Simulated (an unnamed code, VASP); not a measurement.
# Ir: VASP beside the unnamed code

```
Ir
1.0
     0.00000    2.01568    1.96769
     2.01568    0.00000    1.96769
     2.01568    2.01568    0.00000
Ir
1
Direct
  0.00000 0.00000 0.00000
```

Change from the starting cell: strain +0.050 along x and y, +0.025 along z, atoms carried along.

Alike in both runs: task single point; functional r2SCAN; k mesh 22 × 22 × 22; occupations gaussian, width 0.15 eV; no spin polarisation.

|  | VASP | unnamed code |
| --- | --- | --- |
| version | VASP 6.6.1 | unnamed code |
| potentials or method | VASP PAW PBE potentials, release 64 (Ir) | scalar-relativistic, plane waves, PAW |
| plane-wave cutoff (eV) | 520 | 500 |
| valence electrons in the cell | 9 | 17 |

The unnamed code gave:

| Item | Value |
| --- | --- |
| gap on the k mesh at the Fermi level (eV) | none |
| pressure (GPa) | -32.8 |
| traceless stress, the component that is largest in VASP (GPa) | 4.27 |

What did VASP give for the same quantities?

gap on the k mesh at the Fermi level (eV): none; pressure (GPa): -31.4; traceless stress, the component that is largest in VASP (GPa): 4.26.

VASP's potentials were made for PBE, not for r2SCAN. A gap of «none» marks a metal or a gap that the smearing closes. Both programs put the cell under strong tension, so it lies far from rest at this level. VASP's potentials hold 9 valence electrons a cell and the unnamed code's 17, so a difference there can come from the potentials and not from the codes.

Spin-orbit coupling is off throughout. Noted on VASP's run: the cell as given lies far from equilibrium.

Run times:

- unnamed code: 16 s of wall time on 1 thread of an AMD EPYC 7R43 (Zen 3), started by `dft run input.yaml --threads 1 --pin off --max-ram 2560MiB --backend cpu --events-out ev --progress --plain --runs-dir out`.

Each run was timed once on a host shared with other jobs, which can slow it. A time includes anything else that the run computed. The unnamed code was a development build.
